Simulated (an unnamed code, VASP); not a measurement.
**Sr3Zn in VASP and in the unnamed code**

The input INCAR:

```
ALGO = Fast
EDIFF = 1E-6
ENCUT = 520
GGA = PE
ISIF = 2
ISMEAR = 0
LASPH = True
LCHARG = True
LELF = True
LREAL = False
LVHAR = True
LWAVE = False
NBANDS = 52
NELM = 60
PREC = Accurate
SIGMA = 0.1
```

File KPOINTS:

```
k-points
0
Gamma
  3 3 4
```

The input POSCAR:

```
Sr3Zn
1.0
    7.8152637469      0.0000000000      0.0000000000
   -3.9076318735      6.7682169421      0.0000000000
    0.0000000000      0.0000000000      6.2729549920
Sr Zn
6 2
Direct
    0.8330000000      0.6660000000      0.2500000000
    0.1670000000      0.8330000000      0.7500000000
    0.3340000000      0.1670000000      0.2500000000
    0.1670000000      0.3340000000      0.7500000000
    0.8330000000      0.1670000000      0.2500000000
    0.6660000000      0.8330000000      0.7500000000
    0.3333333333      0.6666666667      0.2500000000
    0.6666666667      0.3333333333      0.7500000000
```

Input for the unnamed code:

```yaml
crystal:
  lattice:
    - [7.8152637469, 0.0, 0.0]
    - [-3.9076318735, 6.7682169421, 0.0]
    - [0.0, 0.0, 6.272954992]
  atoms:
    - { symbol: Sr, position: [0.833, 0.666, 0.25] }
    - { symbol: Sr, position: [0.167, 0.833, 0.75] }
    - { symbol: Sr, position: [0.334, 0.167, 0.25] }
    - { symbol: Sr, position: [0.167, 0.334, 0.75] }
    - { symbol: Sr, position: [0.833, 0.167, 0.25] }
    - { symbol: Sr, position: [0.666, 0.833, 0.75] }
    - { symbol: Zn, position: [0.3333333333, 0.6666666667, 0.25] }
    - { symbol: Zn, position: [0.6666666667, 0.3333333333, 0.75] }
basis:
  ecutwfc: 420
kpoints:
  mp_grid: { grid: [3, 3, 4] }
hamiltonian:
  xc: pbe
scf:
  occupations: { method: gaussian, width: 0.1 }
  lower_state_search: "off"
output:
  forces: true
  stress: true
  eigenvalues: true
```

Alike in both runs: task single point; functional PBE; k mesh 3 × 3 × 4; occupations gaussian, width 0.1 eV; no spin polarisation.

```csv
,VASP,unnamed code
version,VASP 6.6.1,unnamed code
potentials or method,"VASP PAW PBE potentials, release 64 (Sr_sv, Zn)","scalar-relativistic, plane waves, PAW"
plane-wave cutoff (eV),520,420
valence electrons in the cell,84,84
```

```csv
,VASP,unnamed code,unnamed code less VASP
gap on the k mesh at the Fermi level (eV),none,none,-
pressure (GPa),-0.3,-0.3,-0.02
"traceless stress, the component that is largest in VASP (GPa)",0.22,0.22,-0.003
rms of the force components (eV/Å),0.194,0.195,+0.0013
```

Atom by atom the forces differ by 0.001 eV/Å (rms over components). A gap of «none» marks a metal or a gap that the smearing closes.

Cost of the runs:

|  | VASP | unnamed code |
| --- | --- | --- |
| wall time | not given | 3.1 s |
| run on | 1 core | 1 thread |
| processor | AMD EPYC 9R45 (Zen 5) | AMD EPYC 9B45 (Zen 5) |
| launch command | `mpirun -np 1 vasp_std > vasp.out` | `dft run input.yaml --threads 1 --pin off --max-ram 2560MiB --backend cpu --events-out ev --progress --plain --runs-dir out` |

Each time is that of a single run on a host shared with other jobs, which can slow it. A run may also have computed things that aren't shown. The unnamed code was a development build.
